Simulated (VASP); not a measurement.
# Ta5C (P-6m2) in VASP: a series of runs

The runs below take Ta5C through single point, with PBE.

Everything below comes from runs of VASP 6.6.1. Logs are shortened: lines on timing, memory, paths and dates and some standing lists are left out, and cuts for length are marked.

### 1 The cell of the first run

The structure is hexagonal, space group P-6m2 (No. 187). The conventional cell has a = 2.960 Å, b = 2.960 Å, c = 13.035 Å, α = 90.00°, β = 90.00°, γ = 120.00°. Ta (site symmetry 3m) has 3 C at 2.23 Å and 10 Ta at 2.87 to 3.07 Å within 3.1 Å. Ta (site symmetry 3m) has 12 Ta at 2.96 to 3.07 Å and 1 C at 3.99 Å within 4.0 Å. Within 3.9 Å of Ta (site symmetry -6m2) lie 12 Ta at 2.96 to 3.05 Å. C (site symmetry -6m2) has 6 Ta at 2.23 Å and 6 C at 2.96 Å within 3.0 Å.

The cell was generated, and may not be a known phase.

### 2 Single point, PBE

The input, INCAR:

```
PREC     = Accurate       # precision mode
ENCUT    = 520            # plane-wave cutoff, eV
EDIFF    = 1E-6           # SCF threshold, eV
ISMEAR   = 0              # smearing method
SIGMA    = 0.1            # smearing width, eV
LREAL    = False          # projectors in reciprocal space
LASPH    = True           # aspherical terms in the spheres
NELM     = 100            # most SCF steps
ALGO     = Normal         # electronic algorithm
ISIF     = 2              # what is computed and relaxed
LWAVE    = False          # write WAVECAR
LCHARG   = False          # write CHGCAR
GGA      = PE             # functional
NBANDS   = 38             # bands
```

The input, KPOINTS:

```
Automatic mesh
0
Gamma
  6 6 2
```

The input, POSCAR:

```
Ta5C
1.0
    2.9602909399      0.0000000000      0.0000000000
   -1.4801454699      2.5636871565      0.0000000000
    0.0000000000      0.0000000000     13.0351339473
Ta C
5 1
Direct
    0.3333333333      0.6666666667      0.6102648666
    0.0000000000      0.0000000000      0.8063266003
    0.3333333333      0.6666666667      0.0000000000
    0.0000000000      0.0000000000      0.1936733997
    0.3333333333      0.6666666667      0.3897351334
    0.0000000000      0.0000000000      0.5000000000
```

Potentials or basis: VASP PAW PBE potentials, release 64 (Ta_pv, C).

Started as:

```bash
$ cat potpaw_PBE.64/Ta_pv/POTCAR potpaw_PBE.64/C/POTCAR > POTCAR
$ mpirun -np 1 vasp_std > vasp.out
```

OUTCAR:

```text
PREC = Accurate
   ENCUT = 520
   EDIFF = 1E-6
   ISMEAR = 0
   LREAL = False
   LASPH = True
   NELM = 100
   ISIF = 2
   GGA = PE

 ion  position               nearest neighbor table
   1  0.333  0.667  0.610-   6 2.23   6 2.23   6 2.23   5 2.87   2 3.07   2 3.07   2 3.07
   2  0.000  0.000  0.806-   3 3.05   3 3.05   3 3.05   1 3.07   1 3.07   1 3.07
   3  0.333  0.667  0.000-   2 3.05   4 3.05   2 3.05   4 3.05   2 3.05   4 3.05
   4  0.000  0.000  0.194-   3 3.05   3 3.05   3 3.05   5 3.07   5 3.07   5 3.07
   5  0.333  0.667  0.390-   6 2.23   6 2.23   6 2.23   1 2.87   4 3.07   4 3.07   4 3.07
   6  0.000  0.000  0.500-   1 2.23   5 2.23   1 2.23   5 2.23   1 2.23   5 2.23

  LATTYP: Found a hexagonal cell.
 ALAT       =     2.9602909399
 C/A-ratio  =     4.4033286633

  Lattice vectors:

 A1 = (   2.9602909399,   0.0000000000,   0.0000000000)
 A2 = (  -1.4801454699,   2.5636871565,   0.0000000000)
 A3 = (   0.0000000000,   0.0000000000,  13.0351339473)

Analysis of symmetry for initial positions (statically):
=====================================================================
 Subroutine PRICEL returns:
 Original cell was already a primitive cell.

 Routine SETGRP: Setting up the symmetry group for a
 hexagonal supercell.

 Subroutine GETGRP returns: Found 12 space group operations
 (whereof 12 operations were pure point group operations)
 out of a pool of 24 trial point group operations.

The static configuration has the point symmetry D_3h.

Analysis of symmetry for dynamics (positions and initial velocities):
=====================================================================
 Subroutine PRICEL returns:
 Original cell was already a primitive cell.

 Routine SETGRP: Setting up the symmetry group for a
 hexagonal supercell.

 Subroutine GETGRP returns: Found 12 space group operations
 (whereof 12 operations were pure point group operations)
 out of a pool of 24 trial point group operations.

The dynamic configuration has the point symmetry D_3h.

 Subroutine INISYM returns: Found 12 space group operations
 (whereof 12 operations are pure point group operations),
 and found     1 'primitive' translations

----------------------------------------------------------------------------------------

                                     Primitive cell

  volume of cell :      98.9270

  direct lattice vectors                    reciprocal lattice vectors
     2.960290940  0.000000000  0.000000000     0.337804635  0.195031597  0.000000000
    -1.480145470  2.563687156  0.000000000     0.000000000  0.390063194  0.000000000
     0.000000000  0.000000000 13.035133947     0.000000000  0.000000000  0.076715744

  length of vectors
     2.960290940  2.960290940 13.035133947     0.390063194  0.390063194  0.076715744

  position of ions in fractional coordinates (direct lattice)
     0.333333333  0.666666667  0.610264867
     0.000000000  0.000000000  0.806326600
     0.333333333  0.666666667  0.000000000
     0.000000000  0.000000000  0.193673400
     0.333333333  0.666666667  0.389735133
     0.000000000  0.000000000  0.500000000

  ion indices of the primitive-cell ions
   primitive index   ion index
                 1           1
                 2           2
                 3           3
                 4           4
                 5           5
                 6           6

----------------------------------------------------------------------------------------

 KPOINTS: Automatic mesh

Automatic generation of k-mesh.
 Grid dimensions read from file:
 generate k-points for:    6    6    2

 Generating k-lattice:

  Cartesian coordinates                     Fractional coordinates (reciprocal lattice)
     0.056300772  0.032505266  0.000000000     0.166666667  0.000000000  0.000000000
     0.000000000  0.065010532  0.000000000     0.000000000  0.166666667  0.000000000
     0.000000000  0.000000000  0.038357872     0.000000000  0.000000000  0.500000000

  Length of vectors
     0.065010532  0.065010532  0.038357872

  Shift w.r.t. Gamma in fractional coordinates (k-lattice)
     0.000000000  0.000000000  0.000000000

 Subroutine IBZKPT returns following result:
 ===========================================

 Found     14 irreducible k-points:

 Following reciprocal coordinates:
            Coordinates               Weight
  0.000000  0.000000  0.000000      1.000000
  0.166667 -0.000000  0.000000      6.000000
  0.333333 -0.000000  0.000000      6.000000
  0.500000 -0.000000  0.000000      3.000000
  0.166667  0.166667  0.000000      6.000000
  0.333333  0.166667  0.000000     12.000000
  0.333333  0.333333  0.000000      2.000000
  0.000000  0.000000  0.500000      1.000000
  0.166667 -0.000000  0.500000      6.000000
  0.333333 -0.000000  0.500000      6.000000
  0.500000 -0.000000  0.500000      3.000000
  0.166667  0.166667  0.500000      6.000000
  0.333333  0.166667  0.500000     12.000000
  0.333333  0.333333  0.500000      2.000000
   k-points           NKPTS =     14   k-points in BZ     NKDIM =     14   number of bands    NBANDS=     38
   number of dos      NEDOS =    301   number of ions     NIONS =      6
   total plane-waves  NPLWV =  56448
   dimension x,y,z NGX =    24 NGY =   24 NGZ =   98
   dimension x,y,z NGXF=    48 NGYF=   48 NGZF=  196
   ions per type =               5   1
   NGX,Y,Z   is equivalent  to a cutoff of  13.48, 13.48, 12.50 a.u.
   NGXF,Y,Z  is equivalent  to a cutoff of  26.96, 26.96, 25.00 a.u.
 SYSTEM =  unknown system
   PREC   = accura    normal or accurate (medium, high low for compatibility)
   ISTART =      0    job   : 0-new  1-cont  2-samecut
   ICHARG =      2    charge: 1-file 2-atom 10-const
   ISPIN  =      1    spin polarized calculation?
   LNONCOLLINEAR =      F non collinear calculations
   LSORBIT =      F    spin-orbit coupling
   LASPH  =      T    aspherical Exc in radial PAW
   ENCUT  =  520.0 eV  38.22 Ry    6.18 a.u.   5.50  5.50 24.24*2*pi/ulx,y,z
   NELM   =    100;   NELMIN=  2; NELMDL= -5     # of ELM steps
   EDIFF  = 0.1E-05   stopping-criterion for ELM
   LREAL  =      F    real-space projection
[... 7 lines left out ...]
   TEBEG  =    0.0;   TEEND  =   0.0 temperature during run
   PSTRESS=    0.0 pullay stress
   NELECT =      59.0000    total number of electrons
   NUPDOWN=      -1.0000    fix difference up-down
   EMIN   =  10.00;   EMAX   =-10.00  energy-range for DOS
   EFERMI =   0.00;   METHOD = LEGACY
   ISMEAR =     0;   SIGMA  =   0.10  broadening in eV -4-tet -1-fermi 0-gaus
   EFERMI_NEDOS =   21; number of points for ismear=-14 and -15
   IALGO  =     38    algorithm
   IMIX   =      4    mixing-type and parameters
     AMIX     =   0.40;   BMIX     =  1.00
     AMIX_MAG =   1.60;   BMIX_MAG =  1.00
  volume/ion in A,a.u.               =      16.49       111.27
  Fermi-wavevector in a.u.,A,eV,Ry     =   1.378015  2.604070 25.836438  1.898925
  Thomas-Fermi vector in A             =   2.503115
   LORBIT       =      0    0 simple, 1 ext, 2 COOP (PROOUT), +10 PAW based schemes
   GGA     = PE    functional components
   LHFCALC =     F    Hartree Fock is set to
   AEXX    =    0.0000 exact exchange contribution
   IVDW    =     0    specifies the selected vdW correction
   LEPSILON=     F    determine dielectric tensor
   LRPA    =     F    only Hartree local field effects (RPA)
 non-spin polarized calculation
 Gauss-broadening in eV      SIGMA  =   0.10
  energy-cutoff  :      520.00
  volume of cell :       98.93
 maximum number of plane-waves:      2736
 NGX is ok and might be reduce to    24

 number of electron      59.0000001 magnetization

 Free energy of the ion-electron system (eV)
  ---------------------------------------------------
  ext. energy  EPLUGINS =         0.00000000
  ---------------------------------------------------
  free energy    TOTEN  =       -67.56212251 eV

  energy without entropy =      -67.52198488  energy(sigma->0) =      -67.54205370

 E-fermi :   5.7000     XC(G=0): -12.4851

 val. band max:        5.6991008050   @ k =   0.3333   0.1667   0.0000
 cond. band min:       5.7681082992   @ k =   0.1667   0.1667   0.5000
 fundamental gap:      0.0690074942
 Fermi energy:         5.6999843737

 k-point     1 :       0.0000    0.0000    0.0000
  band No.  band energies     occupation
      1     -28.7945      2.00000
      2     -28.6493      2.00000
      3     -28.2602      2.00000
      4     -28.2490      2.00000
      5     -28.0468      2.00000
      6     -28.0468      2.00000
[... 30 lines left out ...]
     37       7.5768      0.00000
     38       8.6127      0.00000

 k-point     2 :       0.1667   -0.0000    0.0000
  band No.  band energies     occupation
      1     -28.7311      2.00000
      2     -28.6036      2.00000
      3     -28.3113      2.00000
      4     -28.3001      2.00000
      5     -28.2419      2.00000
      6     -28.1483      2.00000
[... 30 lines left out ...]
     37       7.4271      0.00000
     38       7.8184      0.00000

 k-point     3 :       0.3333   -0.0000    0.0000
  band No.  band energies     occupation
      1     -28.7327      2.00000
      2     -28.7133      2.00000
      3     -28.6388      2.00000
      4     -28.5472      2.00000
      5     -28.5463      2.00000
      6     -28.4411      2.00000
[... 30 lines left out ...]
     37       9.5305      0.00000
     38       9.7754      0.00000

 k-point     4 :       0.5000   -0.0000    0.0000
  band No.  band energies     occupation
      1     -28.9179      2.00000
      2     -28.8787      2.00000
      3     -28.8308      2.00000
      4     -28.7457      2.00000
      5     -28.6967      2.00000
      6     -28.4078      2.00000
[... 30 lines left out ...]
     37      10.9606      0.00000
     38      11.3796      0.00000
[... 293 lines left out ...]
      4     -28.4942      2.00000
      5     -28.4015      2.00000
      6     -28.3931      2.00000
[... 30 lines left out ...]
     37       8.9995      0.00000
     38       9.4625      0.00000

 k-point    13 :       0.3333    0.1667    0.5000
  band No.  band energies     occupation
      1     -28.8106      2.00000
      2     -28.7860      2.00000
      3     -28.7201      2.00000
      4     -28.6612      2.00000
      5     -28.5872      2.00000
      6     -28.4359      2.00000
[... 30 lines left out ...]
     37       9.5222      0.00000
     38       9.7501      0.00000

 k-point    14 :       0.3333    0.3333    0.5000
  band No.  band energies     occupation
      1     -28.6861      2.00000
      2     -28.6791      2.00000
      3     -28.6757      2.00000
      4     -28.5914      2.00000
      5     -28.5879      2.00000
      6     -28.5459      2.00000
[... 30 lines left out ...]
     37       9.7857      0.00000
     38      10.3154      0.00000

------------------------ aborting loop because EDIFF is reached ----------------------------------------

  FORCE on cell =-STRESS in cart. coord.  units (eV):
  Direction    XX          YY          ZZ          XY          YZ          ZX
  --------------------------------------------------------------------------------------
  -------------------------------------------------------------------------------------
  Total        0.0668803      0.0668803      0.1346739      0.0000000     -0.0000000     -0.0000000
  in kB        1.0831637      1.0831637      2.1811177      0.0000000     -0.0000000     -0.0000000
  external PRESSURE =       1.4491483 kB  Pullay stress =       0.0000000 kB

 VOLUME and BASIS-vectors are now :
 -----------------------------------------------------------------------------
  energy-cutoff  :      520.00
  volume of cell :       98.93
      direct lattice vectors                 reciprocal lattice vectors
     2.960290940  0.000000000  0.000000000     0.337804635  0.195031597  0.000000000
    -1.480145470  2.563687156  0.000000000     0.000000000  0.390063194  0.000000000
     0.000000000  0.000000000 13.035133947     0.000000000  0.000000000  0.076715744

 POSITION                                       TOTAL-FORCE (eV/Angst)
 -----------------------------------------------------------------------------------
     -0.00000      1.70912      7.95488        -0.000000      0.000000      0.024586
      0.00000      0.00000     10.51058         0.000000      0.000000     -0.007148
     -0.00000      1.70912      0.00000        -0.000000      0.000000      0.000000
      0.00000      0.00000      2.52456         0.000000     -0.000000      0.007148
     -0.00000      1.70912      5.08025        -0.000000      0.000000     -0.024586
      0.00000      0.00000      6.51757         0.000000     -0.000000      0.000000
 -----------------------------------------------------------------------------------
    total drift:                                0.000000     -0.000000     -0.000000

  FREE ENERGIE OF THE ION-ELECTRON SYSTEM (eV)
  ---------------------------------------------------
  free  energy   TOTEN  =       -67.5621225129 eV

  energy  without entropy=      -67.5219848809  energy(sigma->0) =      -67.54205370
```

Wall time 1.9 min (1 thread of Intel Xeon Platinum 8488C (Sapphire Rapids), shared host); peak memory 0.23 GiB.

Results:

```yaml
Free_energy: -67.5621 eV
Pressure: 0.1 GPa
Largest_force: 0.025 eV/Å
Band_gap_on_the_k_mesh: zero (an odd number of electrons rules out a gap without spin polarisation)
```

Forces on the atoms (eV/Å):
```
Ta   0.000  0.000  0.025
Ta   0.000  0.000 -0.007
Ta   0.000  0.000  0.000
Ta   0.000  0.000  0.007
Ta   0.000  0.000 -0.025
C    0.000  0.000  0.000
```

Caveat: the k points lie up to 0.41 Å⁻¹ apart, too coarse for converged energies and pressures of a metal; spin-orbit coupling is left out, which moves the levels of the heavy elements.

(Continued in part 2 of 2.)

The gap in the log of VASP goes by the Fermi energy; the results here count the filled bands.